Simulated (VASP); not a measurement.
Input of a VASP 6.6.1 run:

File INCAR:

```
PREC     = Accurate       # precision mode
ENCUT    = 600            # plane-wave cutoff, eV
EDIFF    = 1E-6           # SCF threshold, eV
ISMEAR   = 0              # smearing method
SIGMA    = 0.2            # smearing width, eV
LREAL    = False          # projectors in reciprocal space
LASPH    = True           # aspherical terms in the spheres
NELM     = 120            # most SCF steps
ALGO     = Normal         # electronic algorithm
ISIF     = 2              # what is computed and relaxed
LWAVE    = False          # write WAVECAR
LCHARG   = True           # write CHGCAR
GGA      = PE             # functional
LELF     = True           # ELF
LVHAR    = True         
NBANDS   = 24             # bands
GGA_COMPAT= False
```

The input KPOINTS:

```
regular mesh
0
Gamma
  5 5 2
```

The input POSCAR:

```
Mg5Te3
1.0
    3.9070742168      0.0000000000      0.0000000000
    0.0000000000      3.9070742168      0.0000000000
    0.0000000000      0.0000000000     13.2617364155
Mg Te
5 3
Direct
    0.0000000000      0.0000000000      0.8763523457
    0.0000000000      0.0000000000      0.1236476543
    0.0000000000      0.0000000000      0.3790766389
    0.0000000000      0.0000000000      0.6209233611
    0.5000000000      0.5000000000      0.0000000000
    0.5000000000      0.5000000000      0.2184420796
    0.5000000000      0.5000000000      0.5000000000
    0.5000000000      0.5000000000      0.7815579204
```

Potentials or basis: VASP PAW PBE potentials, release 64 (Mg, Te).

The run is started by

```bash
$ cat potpaw_PBE.64/Mg/POTCAR potpaw_PBE.64/Te/POTCAR > POTCAR
$ mpirun -np 1 vasp_std > vasp.out
```

Question: What does it give for the pressure?

Answer: -0.1 GPa.

Question: Predict the largest force.

Answer: 0.010 eV/Å.

Question: Predict the band gap on the k mesh.

Answer: Zero (bands 14 and 15 overlap by 1.83 eV).

Forces on the atoms (eV/Å):
```
Mg   0.000  0.000  0.004
Mg   0.000  0.000 -0.004
Mg   0.000  0.000  0.010
Mg   0.000  0.000 -0.010
Mg   0.000  0.000  0.000
Te   0.000  0.000  0.000
Te   0.000  0.000  0.000
Te   0.000  0.000  0.000
```

Caveat: spin-orbit coupling is left out, which moves the levels of the heavy elements.

The PBE single point behind this (8 atoms in its input) took 2.4 min of wall time on one MPI rank of Intel Xeon 8481C. The host was shared, so the time is rough.
